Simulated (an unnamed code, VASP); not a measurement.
## MgSe in VASP and in the unnamed code

```
Mg Se
1.0
     0.01526    2.94984    2.91608
     2.94984    0.01526    2.91608
     2.96510    2.96510    0.00000
Mg Se
1 1
Direct
  0.00104 0.00104 0.99896
  0.24896 0.24896 0.25104
```

Change from the starting cell: strained cell.

Alike in both runs: functional LDA; k mesh 6 × 6 × 6; occupations gaussian, width 0.02 eV; no spin polarisation.

The unnamed code relaxed the structure, and its values are those at the end. VASP's run is a single point on that final structure, the one shown.

|  | VASP | unnamed code |
| --- | --- | --- |
| version | VASP 6.6.1 | unnamed code |
| potentials or method | VASP PAW LDA potentials, release 64 (Mg, Se), cutoff 600 eV | scalar-relativistic, plane waves, PAW |
| valence electrons in the cell | 8 | 26 |

The unnamed code gave:

* gap on the k mesh at the Fermi level (eV): 2.51
* least direct gap on the mesh (eV): 2.51
* pressure (GPa): -0.1

Which values does VASP return?

gap on the k mesh at the Fermi level (eV): 2.53; least direct gap on the mesh (eV): 2.53; pressure (GPa): -0.3.

LDA's correlation is that of Perdew and Zunger in VASP and of Perdew and Wang (1992) in the unnamed code. VASP's potentials hold 8 valence electrons a cell and the unnamed code's 26, so a difference there can come from the potentials and not from the codes. The unnamed code's warnings: stress scf threshold loose.

Time and hardware:

|  | VASP | unnamed code |
| --- | --- | --- |
| wall time | not given | 5.5 s |
| run on | 1 core | 4 threads |
| processor | AMD EPYC 9R45 (Zen 5) | Arm Neoverse N1 |
| launch command | `mpirun -np 1 vasp_std > vasp.out` | `dft run input.yaml --threads 4 --pin off --max-ram 8192MiB --backend cpu --events-out ev --progress --plain --runs-dir out` |

Each time is that of a single run on a shared host, so it is rough. The unnamed code's time covers its whole relaxation, of 3 steps. The unnamed code was a development build. These times show the scale of the cost.
